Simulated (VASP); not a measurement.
Write the native input for VASP 6.6.1 that does the following.

```yaml
Task: single point
Functional: PBEsol
Potentials_or_basis: VASP PAW PBE potentials, release 64 (S)
Cutoff: 500 eV
k_mesh: 19 × 19 × 10
Occupations: fermi-dirac, width 0.08 eV
Spin: no spin polarisation
Dipole_correction: no
Further_INCAR_settings: ALGO = Normal; EDIFF = 1e-06; NBANDS = 13
```

The structure of S lies in POSCAR:

```
S
1.0
    2.3201198630      0.0000000000      0.0000000000
   -1.1600599315      2.0092827412      0.0000000000
    0.0000000000      0.0000000000      3.2328375873
S
2
Direct
    0.3333333333      0.6666666667      0.2500000000
    0.6666666667      0.3333333333      0.7500000000
```

This isn't the form of S at room conditions, which is orthorhombic, of S8 rings.

One way to write it, as run:

INCAR

```
PREC = Accurate ; ENCUT = 500
EDIFF = 1E-6 ; ISMEAR = -1
SIGMA = 0.08 ; LREAL = F
LASPH = T ; NELM = 120
ALGO = Normal ; ISIF = 2
LWAVE = F ; LCHARG = F
GGA = PS ; NBANDS = 13
GGA_COMPAT = F
```

KPOINTS

```
regular mesh
0
Gamma
  19 19 10
```

Potentials or basis: VASP PAW PBE potentials, release 64 (S).

Command:

```console
$ cat potpaw_PBE.64/S/POTCAR > POTCAR
$ mpirun -np 1 vasp_std > vasp.out
```

Results of the run:

```
Pressure               : 249.1 GPa
Band gap on the k mesh : zero (bands 6 and 7 overlap by 10.83 eV)
```

Caveat: the cell stands under pressure; the PAW data sets were made with another functional, which shifts forces and pressure a little.

It took 30 s on 1 thread of Intel Xeon 8481C (shared host), peak memory 0.14 GiB.
